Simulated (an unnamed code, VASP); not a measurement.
**One calculation of Si3N4, two programs**

```
Si N
1.0
     7.61400    0.00000    0.00000
    -3.80700    6.59392    0.00000
     0.00000    0.00000    2.91230
Si N
6 8
Direct
  0.17397 0.76785 0.25000
  0.40611 0.17397 0.75000
  0.23215 0.40611 0.25000
  0.82603 0.23215 0.75000
  0.59389 0.82603 0.25000
  0.76785 0.59389 0.75000
  0.33333 0.66667 0.25000
  0.66667 0.33333 0.75000
  0.32976 0.02991 0.25000
  0.29985 0.32976 0.75000
  0.97009 0.29985 0.25000
  0.67024 0.97009 0.75000
  0.70015 0.67024 0.25000
  0.02991 0.70015 0.75000
```

Alike in both runs: task electric field gradients; functional r2SCAN; k mesh 4 × 4 × 9; occupations fermi-dirac, width 0.02 eV; no spin polarisation.

```csv
,VASP,unnamed code
version,VASP 6.6.1,unnamed code
potentials or method,"VASP PAW PBE potentials, release 64 (Si, N)","plane-wave PAW, scalar-relativistic"
plane-wave cutoff (eV),520,500
valence electrons in the cell,64,64
```

The unnamed code gave:

| Quantity | Value |
| --- | --- |
| gap on the k mesh at the Fermi level (eV) | 4.98 |
| pressure (GPa) | -1.7 |
| traceless stress, the component that is largest in VASP (GPa) | -0.47 |
| rms of the force components (eV/Å) | 0.026 |
| size of Vzz on the site where it differs most (V/Å²) | 52.3 |

What did VASP give for the same quantities?

gap on the k mesh at the Fermi level (eV): 4.98; pressure (GPa): -1.5; traceless stress, the component that is largest in VASP (GPa): -0.48; rms of the force components (eV/Å): 0.025; size of Vzz on the site where it differs most (V/Å²): 46.8.

VASP's potentials were made for PBE, not for r2SCAN. Atom by atom the forces differ by 0.001 eV/Å (rms over components).

How long it took:

|  | VASP | unnamed code |
| --- | --- | --- |
| wall time | not given | 24 s |
| run on | 1 core | 1 thread |
| processor | AMD EPYC 9R45 (Zen 5) | Intel Xeon Platinum 8259CL (Skylake/Cascade Lake) |
| launch command | `mpirun -np 1 vasp_std > vasp.out` | `dft run input.yaml --threads 1 --pin off --max-ram 3072MiB --backend cpu --events-out ev --progress --plain --runs-dir out` |

Each time is that of a single run on a host shared with other jobs, which can slow it. A time includes anything else that the run computed. The unnamed code was a development build. These times show the scale of the cost.
